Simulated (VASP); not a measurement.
LuMnCdF: single point with PBE

The system is LuMnCdF.

```
CELL_PARAMETERS angstrom
4.10719 0.00000 0.00000
0.00000 4.10719 0.00000
0.00000 0.00000 9.34008
ATOMIC_POSITIONS crystal
Lu 0.25000 0.25000 0.33343
Lu 0.75000 0.75000 0.66657
Mn 0.25000 0.75000 0.00000
Mn 0.75000 0.25000 0.00000
Cd 0.75000 0.75000 0.14440
Cd 0.25000 0.25000 0.85560
F 0.25000 0.75000 0.50000
F 0.75000 0.25000 0.50000
```

```yaml
Program: VASP 6.6.1
Task: single point
Functional: PBE
Potentials_or_basis: VASP PAW PBE potentials, release 64 (Lu, Mn_pv, Cd, F)
Cutoff: 600 eV
k_mesh: 5 × 5 × 2
Occupations: fermi-dirac, width 0.1 eV
Spin: no spin polarisation
```

```
Pressure               : -4.1 GPa
Largest force          : 3.418 eV/Å
Band gap on the k mesh : zero (bands 57 and 58 overlap by 0.37 eV)
```

Forces in eV/Å, atoms in the order of the input:
```
Lu   0.000  0.000 -0.792
Lu   0.000  0.000  0.792
Mn   0.000  0.000  0.000
Mn   0.000  0.000  0.000
Cd   0.000  0.000  3.418
Cd   0.000  0.000 -3.418
F    0.000  0.000  0.000
F    0.000  0.000  0.000
```

Stress tensor (GPa, compression positive):
```
-3.38  0.00  0.00
 0.00 -3.38  0.00
 0.00  0.00 -5.64
```

Levels at points of the mesh, in eV from the Fermi level:
| k point | band 55 | band 56 | band 57 | band 58 | band 59 | band 60 |
| --- | --- | --- | --- | --- | --- | --- |
| (0.00, 0.00, 0.00) | -0.11 | 0.04 | 0.04 | 0.50 | 0.55 | 1.03 |
| (0.00, 0.00, 0.50) | 0.04 | 0.04 | 0.13 | 0.44 | 0.46 | 0.82 |

It took 3.2 min on 1 thread of AMD EPYC 7R13 Processor (Zen 3), on a shared host, peak memory 0.38 GiB.

Caveat: the cell stands under tension; spin-orbit coupling is left out, which moves the levels of the heavy elements; the run has no spin polarisation; forces of over 1 eV/Å act on the atoms, so gaps and moduli don't describe the material at rest. Spin polarisation is off, so any magnetic state and its effect on volume and gap are missing.
